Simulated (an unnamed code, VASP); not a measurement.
**One calculation of HfN, two programs**

Contents of INCAR:

```
SYSTEM = HfN
PREC = Accurate
ENCUT = 600
EDIFF = 1E-6
ISMEAR = -1
SIGMA = 0.08
LREAL = .False.
LASPH = .True.
NELM = 60
ALGO = Normal
ISIF = 3
LWAVE = .False.
LCHARG = .False.
GGA = PE
IBRION = 2
NSW = 60
EDIFFG = -0.005
```

KPOINTS

```
Automatic mesh
0
Gamma
  16 16 16
  0 0 0
```

File POSCAR:

```
HfN
1.0
    0.0000000000      2.1544346900      2.1544346900
    2.1544346900      0.0000000000      2.1544346900
    2.1544346900      2.1544346900      0.0000000000
Hf N
1 1
Direct
    0.0000000000      0.0000000000      0.0000000000
    0.5000000000      0.5000000000      0.5000000000
```

Input for the unnamed code:

```yaml
crystal:
  lattice:
    - [0.0, 2.15443469, 2.15443469]
    - [2.15443469, 0.0, 2.15443469]
    - [2.15443469, 2.15443469, 0.0]
  atoms:
    - { symbol: Hf, position: [0.0, 0.0, 0.0] }
    - { symbol: "N", position: [0.5, 0.5, 0.5] }
kpoints:
  mp_grid: { grid: [16, 16, 16] }
scf:
  occupations: { method: fermi_dirac, width: 0.08 }
hamiltonian:
  xc: pbe
  pseudopotentials: { kind: paw }
output:
  forces: true
  stress: true
relax:
  f_tol: 0.005
  max_steps: 40
  cell: {}
```

Alike in both runs: task relaxation of cell and atoms; functional PBE; k mesh 16 × 16 × 16; occupations fermi-dirac, width 0.08 eV; no spin polarisation.

|  | VASP | unnamed code |
| --- | --- | --- |
| version | VASP 6.6.1 | unnamed code |
| potentials or method | VASP PAW PBE potentials, release 64 (Hf_pv, N) | PAW with the unnamed code's default frozen-core files, scalar-relativistic |
| plane-wave cutoff (eV) | 600 | 420 |
| valence electrons in the cell | 15 | 31 |

```csv
,VASP,unnamed code,unnamed code less VASP
relaxed volume (Å³/atom),11.65,11.76,+0.104
relaxed length of the cell vector where the two differ most in proportion (Å),3.206,3.216,+0.0095
```

VASP's potentials hold 15 valence electrons a cell and the unnamed code's 31, so a difference there can come from the potentials and not from the codes.

Spin-orbit coupling is off throughout. Noted on VASP's run: the volume moved by over 15 %.

How long it took:

- unnamed code: 13 s of wall time on 1 thread of an Intel Xeon 6975P-C (Granite Rapids), started by `dft run input.yaml --threads 1 --pin off --max-ram 3584MiB --backend cpu --events-out ev --progress --plain --runs-dir out`.

Each time is that of a single run on a shared host, so it is rough. The unnamed code's time covers its whole relaxation, of 8 steps. The unnamed code was a development build. These times show the scale of the cost.
